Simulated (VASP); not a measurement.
Wanted: the native input for a VASP 6.6.1 run.

| Quantity | Value |
| --- | --- |
| Task | single point |
| Functional | PBE |
| Potentials or basis | VASP PAW PBE potentials, release 64 (Ho_3, O), 4f in core |
| Cutoff | 600 eV |
| k mesh | 4 × 4 × 4 |
| Occupations | gaussian, width 0.2 eV |
| Spin | no spin polarisation |
| Dipole correction | no |
| Mended | yes |
| Further INCAR settings | ALGO = Normal; EDIFF = 1e-06; NBANDS = 33 |

The structure of Ho2O lies in POSCAR:

```
Ho2O
1.0
   -3.0806241709      3.0806241709      2.8411146868
    3.0806241709     -3.0806241709      2.8411146868
    3.0806241709      3.0806241709     -2.8411146868
Ho O
4 2
Direct
    0.6763478687      0.1763478687      0.8526957374
    0.1763478687      0.3236521313      0.5000000000
    0.3236521313      0.8236521313      0.1473042626
    0.8236521313      0.6763478687      0.5000000000
    0.2500000000      0.2500000000      0.0000000000
    0.7500000000      0.7500000000      0.0000000000
```

The cell was built from a structure type or drawn by symmetry, and may not be a known phase.

These files were run (other wordings do the same):

INCAR

```
PREC = Accurate ; ENCUT = 600
EDIFF = 1E-6 ; ISMEAR = 0
SIGMA = 0.2 ; LREAL = False
LASPH = True ; NELM = 200
ALGO = Normal ; ISIF = 2
LWAVE = False ; LCHARG = False
GGA = PE ; NBANDS = 33
GGA_COMPAT = False ; LMAXMIX = 6
```

KPOINTS

```
regular mesh
0
Gamma
  4 4 4
```

Potentials or basis: VASP PAW PBE potentials, release 64 (Ho_3, O), 4f in core.

Run with:

```sh
$ cat potpaw_PBE.64/Ho_3/POTCAR potpaw_PBE.64/O/POTCAR > POTCAR
$ mpirun -np 1 vasp_std > vasp.out
```

Results of the run:

| Property | Result |
| --- | --- |
| Pressure | 0.0 GPa |
| Largest force | 0.031 eV/Å |
| Band gap on the k mesh | zero (bands 24 and 25 overlap by 0.29 eV) |

Caveat: the k points lie up to 0.38 Å⁻¹ apart; spin-orbit coupling is left out, which moves the levels of the heavy elements; the 4f electrons are frozen in the core, so they carry no moment and show no levels; the run has no spin polarisation.

Run time: 61 s on 1 thread of Intel(R) Xeon(R) Platinum 8488C (Sapphire Rapids), on a shared host, peak memory 0.28 GiB.
